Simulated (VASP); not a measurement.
# Al15N15O (a cell with a defect) in VASP: notebook, part 2 of 3

VASP 6.6.1.

## 3. Single point, r2SCAN

File POSCAR:

```
Al15N15O
1.0
    6.2595139128      0.0000000578      0.0000000000
   -3.1297570064      5.4208980350      0.0000000000
    0.0000000000      0.0000000000     10.0348065929
Al O N
15 1 15
Direct
    0.3344444416      0.1681316650      0.2524672317
    0.3320808783      0.1704081229      0.7488069592
    0.1678026756      0.3348183807      0.9923735199
    0.3343288596      0.6636800228      0.2579964531
    0.1712912760      0.8272506047      0.4968687277
    0.3316228865      0.6620192489      0.7453748659
    0.1688554797      0.8347776202      1.0018885031
    0.8388419754      0.1681532352      0.2579508056
    0.6755292036      0.3313254798      0.4968860989
    0.8404884624      0.1708237878      0.7453671909
    0.6678454185      0.3338653217      1.0018662521
    0.8341016095      0.6683682068      0.2516134167
    0.6630591988      0.8393721642      0.4973812553
    0.8339098963      0.6686846241      0.7470508156
    0.6667688486      0.8359323102      1.0002873650
    0.3472509116      0.1554523015      0.4334051889
    0.1708407910      0.3317652036      0.1864584202
    0.3367072566      0.1658556465      0.9421940507
    0.1698463768      0.3326848618      0.7131457457
    0.3426769383      0.6848798291      0.4377369792
    0.1677088572      0.8326277355      0.1907042779
    0.3349459605      0.6747120409      0.9410343276
    0.1695235191      0.8359357185      0.6881488392
    0.8175429086      0.1596396894      0.4377038584
    0.6698394532      0.3346684032      0.1906731098
    0.8278278117      0.1675639809      0.9410154519
    0.6668051302      0.3331036394      0.6881825685
    0.8330001204      0.6695119260      0.4399411113
    0.6702504095      0.8322169527      0.1879360731
    0.8336862745      0.6688114991      0.9390133847
    0.6688710375      0.8335128805      0.6919909230
```

File INCAR.step1:

```
PREC = Accurate
ENCUT = 520
ISMEAR = -1
SIGMA = 0.01
LREAL = Auto
LASPH = True
NELM = 80
NBANDS = 84
NELECT = 128.0
GGA = PE
ALGO = Normal
EDIFF = 1E-4
LWAVE = True
LCHARG = False
```

File INCAR.step2:

```
PREC = Accurate
ENCUT = 520
EDIFF = 1E-6
ISMEAR = -1
SIGMA = 0.01
LREAL = Auto
LASPH = True
NELM = 80
ALGO = Normal
ISIF = 2
LWAVE = False
LCHARG = False
METAGGA = R2SCAN
LMIXTAU = True
NBANDS = 84
NELECT = 128.0
ISTART = 1
```

File KPOINTS:

```
Automatic mesh
0
Gamma
  1 1 1
  0.25 0.25 0.25
```

Potentials or basis: VASP PAW PBE potentials, release 64 (Al, O, N).

The run is started by

```
cat potpaw_PBE.64/Al/POTCAR potpaw_PBE.64/O/POTCAR potpaw_PBE.64/N/POTCAR > POTCAR
cp INCAR.step1 INCAR
mpirun -np 1 vasp_std > vasp.out
cp INCAR.step2 INCAR
mpirun -np 1 vasp_std > vasp.out
```

OUTCAR:

```text
PREC = Accurate
   ENCUT = 520
   EDIFF = 1E-6
   ISMEAR = -1
   LREAL = Auto
   LASPH = True
   NELM = 80
   ISIF = 2
   METAGGA = R2SCAN
   NELECT = 128.0
   ISTART = 1

 ion  position               nearest neighbor table
   1  0.334  0.168  0.252-  16 1.82  17 1.89  25 1.92  21 1.92   5 3.07   9 3.07   7 3.10  11 3.10
                             4 3.10   8 3.10  12 3.13  12 3.13   8 3.16   4 3.16   3 3.17
   2  0.332  0.170  0.749-  19 1.80  23 1.91  27 1.91  18 1.94   3 3.02  10 3.08   6 3.08   7 3.12
                            11 3.12  14 3.13  14 3.13   5 3.14   9 3.14   6 3.18  10 3.18
   3  0.168  0.335  0.992-  18 1.90  22 1.91  26 1.91  17 1.95   2 3.02   6 3.05  10 3.05   7 3.13
                            11 3.13  15 3.13  15 3.13  11 3.13   7 3.13   1 3.17   8 3.21   4 3.21
   4  0.334  0.664  0.258-  20 1.81  17 1.94  21 1.94  29 1.95   5 2.98  13 2.99   8 3.10   1 3.10
                            12 3.11  12 3.15   7 3.15  15 3.15   1 3.16   8 3.16   3 3.21
   5  0.171  0.827  0.497-  20 1.80  16 1.89  23 1.92  28 1.92   4 2.98  13 3.04   6 3.06  12 3.07
                             1 3.07   9 3.10  14 3.11   2 3.14   9 3.16  13 3.22
   6  0.332  0.662  0.745-  19 1.81  31 1.91  23 1.91  22 1.96   3 3.05   5 3.06  13 3.07  10 3.07
                             2 3.08  14 3.12  14 3.14  15 3.14   7 3.15   2 3.18  10 3.19
   7  0.169  0.835  0.002-  22 1.87  18 1.89  21 1.89  30 1.92  12 3.09   1 3.10  15 3.11  11 3.12
                             2 3.12   3 3.13   3 3.13  11 3.14  14 3.14  15 3.15   4 3.15   6 3.15
   8  0.839  0.168  0.258-  24 1.81  17 1.94  25 1.94  29 1.95   9 2.98  13 2.99   4 3.10   1 3.10
                            12 3.11  12 3.15  15 3.15  11 3.15   1 3.16   4 3.16   3 3.21
   9  0.676  0.331  0.497-  24 1.80  16 1.89  27 1.92  28 1.92   8 2.98  13 3.04  10 3.05  12 3.07
[... 15 lines left out ...]
  18  0.337  0.166  0.942-   7 1.89  11 1.89   3 1.90   2 1.94
  19  0.170  0.333  0.713-   2 1.80   6 1.81  10 1.81
  20  0.343  0.685  0.438-   5 1.80   4 1.81  13 1.84
  21  0.168  0.833  0.191-   7 1.89  12 1.91   1 1.92   4 1.94
  22  0.335  0.675  0.941-   7 1.87  15 1.89   3 1.91   6 1.96
  23  0.170  0.836  0.688-   6 1.91   2 1.91  14 1.91   5 1.92
  24  0.818  0.160  0.438-   9 1.80   8 1.81  13 1.84
  25  0.670  0.335  0.191-  11 1.89  12 1.91   1 1.92   8 1.94
  26  0.828  0.168  0.941-  11 1.87  15 1.89   3 1.91  10 1.96
  27  0.667  0.333  0.688-  10 1.91  14 1.91   2 1.91   9 1.92
  28  0.833  0.670  0.440-  12 1.89   9 1.92   5 1.92  13 1.93
  29  0.670  0.832  0.188-  15 1.88  12 1.89   8 1.95   4 1.95
  30  0.834  0.669  0.939-  15 1.91  11 1.92   7 1.92  14 1.93
  31  0.669  0.834  0.692-  14 1.87   6 1.91  10 1.91  13 1.95

  LATTYP: Found a hexagonal cell.
 ALAT       =     6.2595139128
 C/A-ratio  =     1.6031287306

  Lattice vectors:

 A1 = (   6.2595139128,   0.0000000578,   0.0000000000)
 A2 = (  -3.1297570064,   5.4208980350,   0.0000000000)
 A3 = (   0.0000000000,   0.0000000000,  10.0348065929)

Analysis of symmetry for initial positions (statically):
=====================================================================
 Subroutine PRICEL returns:
 Original cell was already a primitive cell.

 Routine SETGRP: Setting up the symmetry group for a
 hexagonal supercell.

 Subroutine GETGRP returns: Found  1 space group operations
 (whereof  1 operations were pure point group operations)
 out of a pool of 24 trial point group operations.

The static configuration has the point symmetry C_1 .

Analysis of symmetry for dynamics (positions and initial velocities):
=====================================================================
 Subroutine PRICEL returns:
 Original cell was already a primitive cell.

 Routine SETGRP: Setting up the symmetry group for a
[... 130 lines left out ...]
   dimension x,y,z NGX =    48 NGY =   48 NGZ =   80
   dimension x,y,z NGXF=    96 NGYF=   96 NGZF=  160
   ions per type =              15   1  15
   NGX,Y,Z   is equivalent  to a cutoff of  12.75, 12.75, 13.25 a.u.
   NGXF,Y,Z  is equivalent  to a cutoff of  25.50, 25.50, 26.51 a.u.
 SYSTEM =  unknown system
   PREC   = accura    normal or accurate (medium, high low for compatibility)
   ISTART =      1    job   : 0-new  1-cont  2-samecut
   ICHARG =      0    charge: 1-file 2-atom 10-const
   ISPIN  =      1    spin polarized calculation?
   LNONCOLLINEAR =      F non collinear calculations
   LSORBIT =      F    spin-orbit coupling
   LASPH  =      T    aspherical Exc in radial PAW
   ENCUT  =  520.0 eV  38.22 Ry    6.18 a.u.  11.64 11.64 18.66*2*pi/ulx,y,z
   NELM   =     80;   NELMIN=  2; NELMDL=  0     # of ELM steps
   EDIFF  = 0.1E-05   stopping-criterion for ELM
   LREAL  =      T    real-space projection
   EDIFFG = 0.1E-04   stopping-criterion for IOM
   NSW    =      0    number of steps for IOM
   IBRION =     -1    ionic relax: 0-MD 1-quasi-New 2-CG
   NFREE  =      0    steps in history (QN), initial steepest desc. (CG)
   ISIF   =      2    stress and relaxation
   ISYM   =      2    0-nonsym 1-usesym 2-fastsym
   POTIM  = 0.5000    time-step for ionic-motion
   TEBEG  =    0.0;   TEEND  =   0.0 temperature during run
   PSTRESS=    0.0 pullay stress
   NELECT =     128.0000    total number of electrons
   NUPDOWN=      -1.0000    fix difference up-down
   EMIN   =  10.00;   EMAX   =-10.00  energy-range for DOS
   EFERMI =   0.00;   METHOD = LEGACY
   ISMEAR =    -1;   SIGMA  =   0.01  broadening in eV -4-tet -1-fermi 0-gaus
   EFERMI_NEDOS =   21; number of points for ismear=-14 and -15
   IALGO  =     38    algorithm
   IMIX   =      4    mixing-type and parameters
     AMIX     =   0.40;   BMIX     =  1.00
     AMIX_MAG =   1.60;   BMIX_MAG =  1.00
  volume/ion in A,a.u.               =      10.98        74.12
  Fermi-wavevector in a.u.,A,eV,Ry     =   1.181511  2.232733 18.993310  1.395969
  Thomas-Fermi vector in A             =   2.317783
   LORBIT       =      0    0 simple, 1 ext, 2 COOP (PROOUT), +10 PAW based schemes
   METAGGA = R2SCAN    functional components
   LHFCALC =     F    Hartree Fock is set to
   AEXX    =    0.0000 exact exchange contribution
   IVDW    =     0    specifies the selected vdW correction
   LEPSILON=     F    determine dielectric tensor
   LRPA    =     F    only Hartree local field effects (RPA)
 non-spin polarized calculation
  energy-cutoff  :      520.00
  volume of cell :      340.50
 maximum number of plane-waves:      9148
 NGX is ok and might be reduce to    48
   NGX = 23   NGY = 23   NGZ = 37

 number of electron     128.0000001 magnetization

 Free energy of the ion-electron system (eV)
  ---------------------------------------------------
  ext. energy  EPLUGINS =         0.00000000
  ---------------------------------------------------
  free energy    TOTEN  =      -282.85628943 eV

  energy without entropy =     -282.85628943  energy(sigma->0) =     -282.85628943

 E-fermi :   6.8900     XC(G=0): -11.1919

 val. band max:        6.6352007261   @ k =   0.2500   0.5000   0.2500
 cond. band min:      11.1493535137   @ k =   0.2500   0.5000   0.2500
 fundamental gap:      4.5141527876
 Fermi energy:         6.8899973838

 k-point     1 :       0.2500    0.2500    0.2500
  band No.  band energies     occupation
      1     -13.6812      2.00000
      2     -10.3262      2.00000
      3      -9.8293      2.00000
      4      -9.7207      2.00000
      5      -9.6052      2.00000
      6      -9.3310      2.00000
[... 463 lines left out ...]
     75      12.9773      0.00000
     76      13.1693      0.00000
 [bands above 76 left out]

------------------------ aborting loop because EDIFF is reached ----------------------------------------

  FORCE on cell =-STRESS in cart. coord.  units (eV):
  Direction    XX          YY          ZZ          XY          YZ          ZX
  --------------------------------------------------------------------------------------
  -------------------------------------------------------------------------------------
  Total        7.0525867      5.0823346     13.0203754     -1.7512683      0.0872067     -0.1669126
  in kB       33.1847201     23.9140413     61.2651122     -8.2402886      0.4103360     -0.7853784
  external PRESSURE =      39.4546246 kB  Pullay stress =       0.0000000 kB

 VOLUME and BASIS-vectors are now :
 -----------------------------------------------------------------------------
  energy-cutoff  :      520.00
  volume of cell :      340.50
      direct lattice vectors                 reciprocal lattice vectors
     6.259513913  0.000000058  0.000000000     0.159756813  0.092235641  0.000000000
    -3.129757006  5.420898035  0.000000000    -0.000000002  0.184471279  0.000000000
     0.000000000  0.000000000 10.034806593     0.000000000  0.000000000  0.099653141

 POSITION                                       TOTAL-FORCE (eV/Angst)
 -----------------------------------------------------------------------------------
      1.56725      0.91142      2.53346         0.067129     -0.039329      0.083663
      1.54533      0.92377      7.51413         0.110412     -0.054058     -0.020453
      0.00246      1.81502      9.95828        -0.118861      0.062120      0.011930
      0.01558      3.59774      2.58894         0.117216     -0.050827      0.029855
     -1.51689      4.48444      4.98598        -0.076204      0.133378      0.029266
      0.00384      3.58874      7.47969         0.121559     -0.121021     -0.013652
[... 23 lines left out ...]
      3.12525      3.62556      9.42282         0.168379     -0.087114      0.020283
      1.57811      4.51839      6.94400        -0.192202      0.118229     -0.125402
 -----------------------------------------------------------------------------------
    total drift:                                0.007747      0.006318     -0.007055

  FREE ENERGIE OF THE ION-ELECTRON SYSTEM (eV)
  ---------------------------------------------------
  free  energy   TOTEN  =      -282.8562894260 eV

  energy  without entropy=     -282.8562894260  energy(sigma->0) =     -282.85628943
```

Run time: 33 min. Hardware: 1 thread of Intel Xeon 8259CL, shared host; peak memory 0.54 GiB.

What came out:

```yaml
Free_energy: -282.8563 eV
Largest_force: 0.449 eV/Å
```

Forces in eV/Å, atoms in the order of the input:
```
Al   0.067 -0.039  0.084
Al   0.110 -0.054 -0.020
Al  -0.119  0.062  0.012
Al   0.117 -0.051  0.030
Al  -0.076  0.133  0.029
Al   0.122 -0.121 -0.014
Al  -0.093  0.080 -0.012
Al   0.104 -0.079  0.036
Al  -0.159 -0.001  0.031
Al   0.166 -0.041 -0.013
Al  -0.110  0.025 -0.014
Al   0.072 -0.042  0.046
Al  -0.080  0.041  0.014
Al   0.144 -0.082 -0.021
Al  -0.125  0.059  0.008
O    0.372 -0.218 -0.126
N   -0.188  0.104  0.050
N    0.177 -0.101  0.059
N   -0.252  0.143  0.165
N    0.110  0.155 -0.132
N   -0.150  0.114 -0.035
N    0.203 -0.121 -0.004
N   -0.172  0.071  0.103
N   -0.078 -0.163 -0.134
N   -0.173  0.086 -0.033
N    0.205 -0.104  0.000
N   -0.161  0.105  0.099
N    0.129 -0.072 -0.089
N   -0.138  0.080 -0.014
N    0.168 -0.087  0.020
N   -0.192  0.118 -0.125
```

Levels at points of the mesh, in eV from the Fermi level:
| k point | band 62 | band 63 | band 64 | band 65 | band 66 | band 67 |
| --- | --- | --- | --- | --- | --- | --- |
| (0.25, 0.25, 0.25) | -1.30 | -1.16 | -0.50 | 4.28 | 4.73 | 4.91 |

Caveat: the k points lie up to 0.58 Å⁻¹ apart; the cell carries a net charge on a neutralising background, which shifts energy and pressure; the cell is charged against a uniform background, so pressure and absolute levels hang on convention; the PAW data sets were made with another functional, which shifts forces and pressure a little.

(Part 2 of 3 ends here.)
